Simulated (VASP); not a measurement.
Input of a VASP 6.6.1 run:

INCAR

```
  ALGO = Normal
  EDIFF = 1E-6
  ENCUT = 500
  GGA = PE
  GGA_COMPAT = F
  ISIF = 2
  ISMEAR = 0
  LASPH = T
  LCHARG = T
  LELF = T
  LREAL = F
  LVHAR = T
  LWAVE = F
  NBANDS = 16
  NELM = 120
  PREC = Accurate
  SIGMA = 0.02
```

The input KPOINTS:

```
k-points
0
Gamma
  10 10 10
```

The input POSCAR:

```
CdTe
1.0
    0.0000000000      3.3744135182      3.3744135182
    3.3744135182      0.0000000000      3.3744135182
    3.3744135182      3.3744135182      0.0000000000
Cd Te
1 1
Direct
    0.0000000000      0.0000000000      0.0000000000
    0.2500000000      0.2500000000      0.2500000000
```

Potentials or basis: VASP PAW PBE potentials, release 64 (Cd, Te).

Command:

```sh
$ cat potpaw_PBE.64/Cd/POTCAR potpaw_PBE.64/Te/POTCAR > POTCAR
$ mpirun -np 1 vasp_std > vasp.out
```

**Question.** What does it give for the band gap on the k mesh?

**Answer.** 0.41 eV.

**Question.** What does it give for the pressure?

**Answer.** -1.7 GPa.

Caveat: semilocal functionals underestimate gaps, and a narrow one can read as zero; spin-orbit coupling is left out, which moves the levels of the heavy elements. Expect the measured gap to be larger: semilocal functionals such as PBE lack the derivative discontinuity.

Run time: the PBE single point behind this (2 atoms in its input) took 33 s (wall time) on one MPI rank of Intel Xeon (Emerald Rapids). The host was shared, so the time is rough.
